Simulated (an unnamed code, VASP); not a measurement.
# One calculation of HfH2, two programs

INCAR

```
PREC     = Accurate       # precision mode
ENCUT    = 520            # plane-wave cutoff, eV
EDIFF    = 1E-8           # SCF threshold, eV
ISMEAR   = -1             # smearing method
SIGMA    = 0.03           # smearing width, eV
LREAL    = False          # projectors in reciprocal space
LASPH    = True           # aspherical terms in the spheres
NELM     = 100            # most SCF steps
ALGO     = Normal         # electronic algorithm
ISIF     = 2              # what is computed and relaxed
LWAVE    = False          # write WAVECAR
LCHARG   = False          # write CHGCAR
GGA      = CA             # functional
LEFG     = True         
NBANDS   = 13             # bands
```

Contents of KPOINTS:

```
regular mesh
0
Gamma
  12 12 12
```

File POSCAR:

```
HfH2
1.0
   -1.7618842032      1.7618842032      2.2091940800
    1.7618842032     -1.7618842032      2.2091940800
    1.7618842032      1.7618842032     -2.2091940800
Hf H
1 2
Direct
    0.0000000000      0.0000000000      0.0000000000
    0.7500000000      0.2500000000      0.5000000000
    0.2500000000      0.7500000000      0.5000000000
```

Input for the unnamed code:

```yaml
crystal:
  lattice:
    - [-1.7618842032, 1.7618842032, 2.20919408]
    - [1.7618842032, -1.7618842032, 2.20919408]
    - [1.7618842032, 1.7618842032, -2.20919408]
  atoms:
    - { symbol: Hf, position: [0.0, 0.0, 0.0] }
    - { symbol: H, position: [0.75, 0.25, 0.5] }
    - { symbol: H, position: [0.25, 0.75, 0.5] }
kpoints:
  mp_grid: { grid: [12, 12, 12] }
scf:
  occupations: { method: fermi_dirac, width: 0.03 }
hamiltonian:
  xc: lda
  pseudopotentials: { kind: paw }
output:
  forces: true
  stress: true
  eigenvalues: true
  efg: { contact_densities: true }
```

Change from the starting cell: volume scaled by 1.04, PAW files.

Alike in both runs: task electric field gradients; functional LDA; k mesh 12 × 12 × 12; occupations fermi-dirac, width 0.03 eV; no spin polarisation.

```csv
,VASP,unnamed code
version,VASP 6.6.1,unnamed code
potentials or method,"VASP PAW LDA potentials, release 64 (Hf_pv, H)","PAW with the unnamed code's default frozen-core files, scalar-relativistic"
plane-wave cutoff (eV),520,420
valence electrons in the cell,12,28
```

|  | VASP | unnamed code | unnamed code less VASP |
| --- | --- | --- | --- |
| pressure (GPa) | -13.3 | -13.1 | +0.19 |
| traceless stress, the component that is largest in VASP (GPa) | -0.28 | -0.30 | -0.020 |
| size of Vzz on the site where it differs most (V/Å²) | 25.5 | 32.1 | +6.56 |

LDA's correlation is that of Perdew and Zunger in VASP and of Perdew and Wang (1992) in the unnamed code. VASP's potentials hold 12 valence electrons a cell and the unnamed code's 28, so a difference there can come from the potentials and not from the codes.

Spin-orbit coupling is off throughout.

Run times:

|  | unnamed code | VASP |
| --- | --- | --- |
| wall time | 5.1 s | not given |
| run on | 1 thread | 1 core |
| processor | Arm Neoverse V2 | Intel Xeon Platinum 8488C (Sapphire Rapids) |
| launch command | `dft run input.yaml --threads 1 --pin off --max-ram 4096MiB --backend cpu --events-out ev --progress --plain --runs-dir out` | `mpirun -np 1 vasp_std > vasp.out` |

Each run was timed once on a shared host, so it is rough. A time includes anything else that the run computed. The unnamed code was a development build. These times show the scale of the cost.
